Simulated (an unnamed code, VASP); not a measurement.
## One calculation of TiTeSe, two programs

```
CELL_PARAMETERS angstrom
3.63204 0.00000 0.00000
-1.81602 3.14544 0.00000
0.00000 0.00000 31.28143
ATOMIC_POSITIONS crystal
Ti 0.33333 0.66667 0.29219
Se 0.66667 0.33333 0.33889
Te 0.66667 0.33333 0.23205
```

Alike in both runs: task single point; functional PBE; k mesh 12 × 12 × 1; no spin polarisation.

|  | VASP | unnamed code |
| --- | --- | --- |
| version | VASP 6.6.1 | unnamed code |
| potentials or method | VASP PAW PBE potentials, release 64 (Ti_sv, Se, Te) | plane waves, PAW |
| plane-wave cutoff (eV) | 400 | 420 |
| occupations | gaussian, width 0.01 eV | fixed |
| valence electrons in the cell | 24 | 44 |

```csv
,VASP,unnamed code,unnamed code less VASP
gap on the k mesh at the Fermi level (eV),0.24,0.24,-0.001
rms of the force components (eV/Å),0.109,0.101,-0.0079
```

Atom by atom the forces differ by 0.010 eV/Å (rms over components). VASP's potentials hold 24 valence electrons a cell and the unnamed code's 44, so a difference there can come from the potentials and not from the codes.

Neither program's run includes spin-orbit coupling.

How long it took:

- unnamed code: 13 s of wall time on 2 threads of an Arm Neoverse V1, started by `dft run input.yaml --threads 2 --pin off --max-ram 2764MiB --backend cpu --events-out ev --progress --plain --runs-dir out`.

Each run was timed once on a shared host, so it is rough. A time includes anything else that the run computed. The unnamed code was a development build. These times show the scale of the cost.
